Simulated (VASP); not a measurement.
Set up this calculation in VASP 6.6.1, as the native input.

| Item | Value |
| --- | --- |
| Task | single point |
| Functional | PBE |
| Potentials or basis | VASP PAW PBE potentials, release 64 (Sn_d) |
| Cutoff | 520 eV |
| k mesh | 11 × 11 × 11 |
| Occupations | gaussian, width 0.021 eV |
| Spin | no spin polarisation |
| Dipole correction | no |
| Further INCAR settings | ALGO = Fast; EDIFF = 1e-07; NBANDS = 13 |

The structure of Sn lies in POSCAR:

```
Sn
1.0
   -1.7265390000      1.7755470000      2.3383420000
    1.7265390000     -1.7755470000      2.3383420000
    1.7265390000      1.7755470000     -2.3383420000
Sn
1
Direct
    0.0000000000      0.0000000000      0.0000000000
```

The input as run:

INCAR

```
SYSTEM = Sn
PREC = Accurate
ENCUT = 520
EDIFF = 1E-7
ISMEAR = 0
SIGMA = 0.020999999999999998
LREAL = .False.
LASPH = .True.
NELM = 60
ALGO = Fast
ISIF = 2
LWAVE = .False.
LCHARG = .False.
GGA = PE
NBANDS = 13
```

KPOINTS

```
Automatic mesh
0
Gamma
  11 11 11
  0 0 0
```

Potentials or basis: VASP PAW PBE potentials, release 64 (Sn_d).

Launch:

```sh
$ cat potpaw_PBE.64/Sn_d/POTCAR > POTCAR
$ mpirun -np 1 vasp_std > vasp.out
```

It gave:

- Pressure: -1.1 GPa
- Band gap on the k mesh: zero (bands 7 and 8 overlap by 8.80 eV)

Caveat: spin-orbit coupling is left out, which moves the levels of the heavy elements.

It took 93 s on 1 thread of Intel(R) Xeon(R) Platinum 8259CL CPU @ 2.50GHz (Skylake/Cascade Lake), on a shared host, peak memory 0.21 GiB.
